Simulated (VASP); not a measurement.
# Pr2B (F-43m) in VASP: relaxation of cell and atoms with PBE

Aim: the relaxation of cell and atoms of Pr2B with PBE.

Everything below comes from runs of VASP 6.6.1. Logs are shortened: lines on timing, memory, paths and dates and some standing lists are left out, and cuts for length are marked.

## 1. The cell of the first run

The structure is cubic, space group F-43m (No. 216). The conventional cell has a = 8.232 Å, b = 8.232 Å, c = 8.232 Å, α = 90.00°, β = 90.00°, γ = 90.00°. Within 2.7 Å of Pr (site symmetry 3m) lie 1 B at 1.93 Å and 3 Pr at 2.67 Å. B (site symmetry -43m) has 4 Pr at 1.93 Å within 2.6 Å. Within 4.5 Å of B (site symmetry -43m) lie 12 Pr at 3.39 Å and 6 B at 4.12 Å.

The cell was generated, and may not be a known phase.

## 2. Relaxation of cell and atoms, PBE

The input, INCAR:

```
  PREC = Accurate
  ENCUT = 500
  EDIFF = 1E-7
  ISMEAR = 0
  SIGMA = 0.2
  LREAL = False
  LASPH = True
  NELM = 200
  ALGO = Normal
  ISIF = 3
  LWAVE = False
  LCHARG = False
  GGA = PE
  IBRION = 2
  NSW = 36
  EDIFFG = -0.08
  GGA_COMPAT = False
  NELMIN = 4
  LMAXMIX = 6
```

The input, KPOINTS:

```
regular mesh
0
Gamma
  4 4 4
```

The input, POSCAR:

```
Pr2B
1.0
    0.0000000000      4.1161665600      4.1161665600
    4.1161665600      0.0000000000      4.1161665600
    4.1161665600      4.1161665600      0.0000000000
Pr B
4 2
Direct
    0.3645371200      0.3645371200      0.3645371200
    0.3645371200      0.3645371200      0.9063886400
    0.3645371200      0.9063886400      0.3645371200
    0.9063886400      0.3645371200      0.3645371200
    0.5000000000      0.5000000000      0.5000000000
    0.0000000000      0.0000000000      0.0000000000
```

Potentials or basis: VASP PAW PBE potentials, release 64 (Pr_3, B), 4f in core.

Started as:

```sh
> cat potpaw_PBE.64/Pr_3/POTCAR potpaw_PBE.64/B/POTCAR > POTCAR
> mpirun -np 1 vasp_std > vasp.out
```

OUTCAR:

```text
PREC = Accurate
   ENCUT = 500
   EDIFF = 1E-7
   ISMEAR = 0
   LREAL = False
   LASPH = True
   NELM = 200
   ISIF = 3
   GGA = PE
   IBRION = 2
   NSW = 36
   EDIFFG = -0.08
   NELMIN = 4

 ion  position               nearest neighbor table
   1  0.365  0.365  0.365-   5 1.93   3 2.67   4 2.67   2 2.67   3 3.15   2 3.15   4 3.15
   2  0.365  0.365  0.906-   5 1.93   3 2.67   4 2.67   1 2.67   4 3.15   3 3.15   1 3.15
   3  0.365  0.906  0.365-   5 1.93   2 2.67   4 2.67   1 2.67   4 3.15   2 3.15   1 3.15
   4  0.906  0.365  0.365-   5 1.93   2 2.67   3 2.67   1 2.67   3 3.15   2 3.15   1 3.15
   5  0.500  0.500  0.500-   1 1.93   2 1.93   3 1.93   4 1.93
   6  0.000  0.000  0.000-

  LATTYP: Found a face centered cubic cell.
 ALAT       =     8.2323331200

  Lattice vectors:

 A1 = (   0.0000000000,   4.1161665600,   4.1161665600)
 A2 = (   4.1161665600,   0.0000000000,   4.1161665600)
 A3 = (   4.1161665600,   4.1161665600,   0.0000000000)

Analysis of symmetry for initial positions (statically):
=====================================================================
 Subroutine PRICEL returns:
 Original cell was already a primitive cell.

 Routine SETGRP: Setting up the symmetry group for a
 face centered cubic supercell.

 Subroutine GETGRP returns: Found 24 space group operations
 (whereof 24 operations were pure point group operations)
 out of a pool of 48 trial point group operations.

The static configuration has the point symmetry T_d .

Analysis of symmetry for dynamics (positions and initial velocities):
=====================================================================
 Subroutine PRICEL returns:
 Original cell was already a primitive cell.

 Routine SETGRP: Setting up the symmetry group for a
 face centered cubic supercell.

 Subroutine GETGRP returns: Found 24 space group operations
 (whereof 24 operations were pure point group operations)
 out of a pool of 48 trial point group operations.

The dynamic configuration has the point symmetry T_d .

 Subroutine INISYM returns: Found 24 space group operations
 (whereof 24 operations are pure point group operations),
 and found     1 'primitive' translations

----------------------------------------------------------------------------------------

                                     Primitive cell

  volume of cell :     139.4790

  direct lattice vectors                    reciprocal lattice vectors
     0.000000000  4.116166560  4.116166560    -0.121472247  0.121472247  0.121472247
     4.116166560  0.000000000  4.116166560     0.121472247 -0.121472247  0.121472247
     4.116166560  4.116166560  0.000000000     0.121472247  0.121472247 -0.121472247

  length of vectors
     5.821138574  5.821138574  5.821138574     0.210396103  0.210396103  0.210396103

  position of ions in fractional coordinates (direct lattice)
     0.364537120  0.364537120  0.364537120
     0.364537120  0.364537120  0.906388640
     0.364537120  0.906388640  0.364537120
     0.906388640  0.364537120  0.364537120
     0.500000000  0.500000000  0.500000000
     0.000000000  0.000000000  0.000000000

  ion indices of the primitive-cell ions
   primitive index   ion index
                 1           1
                 2           2
                 3           3
                 4           4
                 5           5
                 6           6

----------------------------------------------------------------------------------------

 KPOINTS: regular mesh

Automatic generation of k-mesh.
 Grid dimensions read from file:
 generate k-points for:    4    4    4

 Generating k-lattice:

  Cartesian coordinates                     Fractional coordinates (reciprocal lattice)
    -0.030368062  0.030368062  0.030368062     0.250000000  0.000000000  0.000000000
     0.030368062 -0.030368062  0.030368062     0.000000000  0.250000000  0.000000000
     0.030368062  0.030368062 -0.030368062     0.000000000  0.000000000  0.250000000

  Length of vectors
     0.052599026  0.052599026  0.052599026

  Shift w.r.t. Gamma in fractional coordinates (k-lattice)
     0.000000000  0.000000000  0.000000000

 Subroutine IBZKPT returns following result:
 ===========================================

 Found      8 irreducible k-points:

 Following reciprocal coordinates:
            Coordinates               Weight
  0.000000  0.000000  0.000000      1.000000
  0.250000  0.000000  0.000000      8.000000
  0.500000  0.000000  0.000000      4.000000
  0.250000  0.250000  0.000000      6.000000
  0.500000  0.250000  0.000000     24.000000
 -0.250000  0.250000  0.000000     12.000000
  0.500000  0.500000  0.000000      3.000000
 -0.250000  0.500000  0.250000      6.000000
   k-points           NKPTS =      8   k-points in BZ     NKDIM =      8   number of bands    NBANDS=     30
   number of dos      NEDOS =    301   number of ions     NIONS =      6
   total plane-waves  NPLWV =  74088
   dimension x,y,z NGX =    42 NGY =   42 NGZ =   42
   dimension x,y,z NGXF=    84 NGYF=   84 NGZF=   84
   ions per type =               4   2
   NGX,Y,Z   is equivalent  to a cutoff of  11.99, 11.99, 11.99 a.u.
   NGXF,Y,Z  is equivalent  to a cutoff of  23.99, 23.99, 23.99 a.u.
 SYSTEM =  unknown system
   PREC   = accura    normal or accurate (medium, high low for compatibility)
   ISTART =      0    job   : 0-new  1-cont  2-samecut
   ICHARG =      2    charge: 1-file 2-atom 10-const
   ISPIN  =      1    spin polarized calculation?
   LNONCOLLINEAR =      F non collinear calculations
   LSORBIT =      F    spin-orbit coupling
   LASPH  =      T    aspherical Exc in radial PAW
   ENCUT  =  500.0 eV  36.75 Ry    6.06 a.u.  10.61 10.61 10.61*2*pi/ulx,y,z
   NELM   =    200;   NELMIN=  4; NELMDL= -5     # of ELM steps
   EDIFF  = 0.1E-06   stopping-criterion for ELM
   LREAL  =      F    real-space projection
   EDIFFG = -.8E-01   stopping-criterion for IOM
   NSW    =     36    number of steps for IOM
   IBRION =      2    ionic relax: 0-MD 1-quasi-New 2-CG
   NFREE  =      1    steps in history (QN), initial steepest desc. (CG)
   ISIF   =      3    stress and relaxation
   ISYM   =      2    0-nonsym 1-usesym 2-fastsym
   POTIM  = 0.5000    time-step for ionic-motion
   TEBEG  =    0.0;   TEEND  =   0.0 temperature during run
   PSTRESS=    0.0 pullay stress
   NELECT =      50.0000    total number of electrons
   NUPDOWN=      -1.0000    fix difference up-down
   EMIN   =  10.00;   EMAX   =-10.00  energy-range for DOS
   EFERMI =   0.00;   METHOD = LEGACY
   ISMEAR =     0;   SIGMA  =   0.20  broadening in eV -4-tet -1-fermi 0-gaus
   EFERMI_NEDOS =   21; number of points for ismear=-14 and -15
   IALGO  =     38    algorithm
   IMIX   =      4    mixing-type and parameters
     AMIX     =   0.40;   BMIX     =  1.00
     AMIX_MAG =   1.60;   BMIX_MAG =  1.00
  volume/ion in A,a.u.               =      23.25       156.88
  Fermi-wavevector in a.u.,A,eV,Ry     =   1.162952  2.197661 18.401308  1.352458
  Thomas-Fermi vector in A             =   2.299508
   LORBIT       =      0    0 simple, 1 ext, 2 COOP (PROOUT), +10 PAW based schemes
   GGA     = PE    functional components
   LHFCALC =     F    Hartree Fock is set to
   AEXX    =    0.0000 exact exchange contribution
   IVDW    =     0    specifies the selected vdW correction
   LEPSILON=     F    determine dielectric tensor
   LRPA    =     F    only Hartree local field effects (RPA)
 conjugate gradient relaxation of ions
 non-spin polarized calculation
 Gauss-broadening in eV      SIGMA  =   0.20
  energy-cutoff  :      500.00
  volume of cell :      139.48
 maximum number of plane-waves:      3582
   NGX = 21   NGY = 21   NGZ = 21

--------------------------------------- Ionic step        1  -------------------------------------------

 number of electron      50.0000001 magnetization

 Free energy of the ion-electron system (eV)
  ---------------------------------------------------
  ext. energy  EPLUGINS =         0.00000000
  ---------------------------------------------------
  free energy    TOTEN  =       -13.21372418 eV

  energy without entropy =      -13.12796342  energy(sigma->0) =      -13.17084380

 E-fermi :   3.8552     XC(G=0):  -9.9254

 val. band max:        3.8065277627   @ k =  -0.2500   0.2500   0.0000
 cond. band min:       3.9184778424   @ k =   0.5000   0.5000   0.0000
 fundamental gap:      0.1119500797
 Fermi energy:         3.8552166438

 k-point     1 :       0.0000    0.0000    0.0000
  band No.  band energies     occupation
      1     -33.4422      2.00000
      2     -31.8611      2.00000
      3     -31.8611      2.00000
      4     -31.8611      2.00000
      5     -19.3083      2.00000
      6     -16.3724      2.00000
[... 22 lines left out ...]
     29       6.8915      0.00000
     30       6.8915      0.00000
[... 531 lines left out ...]
 POSITION                                       TOTAL-FORCE (eV/Angst)
 -----------------------------------------------------------------------------------
      3.65320      3.65320      3.65320        -0.046596     -0.046596     -0.046596
      6.33084      6.33084      3.65320         0.046596      0.046596     -0.046596
      6.33084      3.65320      6.33084         0.046596     -0.046596      0.046596
      3.65320      6.33084      6.33084        -0.046596      0.046596      0.046596
      4.99202      4.99202      4.99202         0.000000      0.000000      0.000000
      9.98404      9.98404      9.98404         0.000000      0.000000      0.000000
 -----------------------------------------------------------------------------------
    total drift:                                0.000000      0.000000      0.000000

  FREE ENERGIE OF THE ION-ELECTRON SYSTEM (eV)
  ---------------------------------------------------
  free  energy   TOTEN  =       -22.5563126455 eV

  energy  without entropy=      -22.3940796541  energy(sigma->0) =      -22.47519615

--------------------------------------- Ionic step        9  -------------------------------------------

 number of electron      49.9999998 magnetization

 Free energy of the ion-electron system (eV)
  ---------------------------------------------------
  ext. energy  EPLUGINS =         0.00000000
  ---------------------------------------------------
  free energy    TOTEN  =       -22.56072707 eV

  energy without entropy =      -22.39788886  energy(sigma->0) =      -22.47930796

 E-fermi :   1.1376     XC(G=0):  -7.6537

 val. band max:        1.0900613567   @ k =  -0.2500   0.2500   0.0000
 cond. band min:       1.1825842770   @ k =  -0.2500   0.5000   0.2500
 fundamental gap:      0.0925229203
 Fermi energy:         1.1375841010

 k-point     1 :       0.0000    0.0000    0.0000
  band No.  band energies     occupation
      1     -35.6974      2.00000
      2     -35.4823      2.00000
      3     -35.4823      2.00000
      4     -35.4823      2.00000
      5     -18.7601      2.00000
      6     -18.0147      2.00000
[... 22 lines left out ...]
     29       2.5151      0.00000
     30       2.5151      0.00000
[... 242 lines left out ...]
 VOLUME and BASIS-vectors are now :
 -----------------------------------------------------------------------------
  energy-cutoff  :      500.00
  volume of cell :      252.38
      direct lattice vectors                 reciprocal lattice vectors
     0.000000000  5.015805241  5.015805241    -0.099684891  0.099684891  0.099684891
     5.015805241  0.000000000  5.015805241     0.099684891 -0.099684891  0.099684891
     5.015805241  5.015805241  0.000000000     0.099684891  0.099684891 -0.099684891

 POSITION                                       TOTAL-FORCE (eV/Angst)
 -----------------------------------------------------------------------------------
      3.67040      3.67040      3.67040        -0.002197     -0.002197     -0.002197
      6.36121      6.36121      3.67040         0.002197      0.002197     -0.002197
      6.36121      3.67040      6.36121         0.002197     -0.002197      0.002197
      3.67040      6.36121      6.36121        -0.002197      0.002197      0.002197
      5.01581      5.01581      5.01581         0.000000      0.000000      0.000000
      0.00000      0.00000      0.00000         0.000000      0.000000      0.000000
 -----------------------------------------------------------------------------------
    total drift:                                0.000000      0.000000      0.000000

  FREE ENERGIE OF THE ION-ELECTRON SYSTEM (eV)
  ---------------------------------------------------
  free  energy   TOTEN  =       -22.5607270684 eV

  energy  without entropy=      -22.3978888584  energy(sigma->0) =      -22.47930796

 reached required accuracy - stopping structural energy minimisation
```

Run time: 7.3 min. Hardware: 1 thread of Intel Xeon Platinum 8488C (Sapphire Rapids), shared host; peak memory 0.27 GiB.

Results:

* Free energy: -22.5607 eV
* Relaxed volume: 42.06 Å³/atom
* Relaxed cell: a = 7.093 Å, b = 7.093 Å, c = 7.093 Å, α = 60.00°, β = 60.00°, γ = 60.00°
* Space group after relaxing (to 0.1 Å): F-43m (No. 216)
* Energy gained by relaxing: 1557.8 meV/atom
* Ionic steps: 9
* Pressure after relaxing: 0.0 GPa
* Largest force after relaxing: 0.004 eV/Å
* Band gap on the k mesh: zero (bands 25 and 26 overlap by 0.12 eV)

Forces on the atoms (eV/Å):
```
Pr  -0.002 -0.002 -0.002
Pr   0.002  0.002 -0.002
Pr   0.002 -0.002  0.002
Pr  -0.002  0.002  0.002
B    0.000  0.000  0.000
B    0.000  0.000  0.000
```

The path:
| step | energy change (eV) | largest force (eV/Å) | pressure (GPa) | volume (Å³) |
| --- | --- | --- | --- | --- |
| 1 | 0.0000 | 2.1424 | 46.38 | 139.48 |
| 2 | -7.6045 | 2.0808 | -3.02 | 324.20 |
| 3 | -8.9334 | 1.7717 | 1.16 | 232.28 |
| 4 | -8.9328 | 1.8604 | 0.11 | 242.04 |
| 5 | -8.9406 | 1.8274 | 0.50 | 238.12 |
| 6 | -9.3150 | 0.4384 | 0.25 | 245.79 |
| 7 | -9.3427 | 0.0443 | 0.34 | 248.59 |
| 8 | -9.3426 | 0.0807 | 0.35 | 248.81 |
| 9 | -9.3470 | 0.0038 | 0.05 | 252.38 |

Final structure:
```
Pr B
1.0
     0.00000    5.01581    5.01581
     5.01581    0.00000    5.01581
     5.01581    5.01581    0.00000
Pr B
4 2
Direct
  0.36588 0.36588 0.36588
  0.36588 0.36588 0.90235
  0.36588 0.90235 0.36588
  0.90235 0.36588 0.36588
  0.50000 0.50000 0.50000
  0.00000 0.00000 0.00000
```

Caveat: the volume moved by over 15 % at a fixed basis, so the end points are rough; spin-orbit coupling is left out, which moves the levels of the heavy elements; the 4f electrons are frozen in the core, so they carry no moment and show no levels. Spin polarisation is off, so any magnetic state and its effect on volume and gap are missing.

The gap in the log of VASP goes by the Fermi energy; the results here count the filled bands.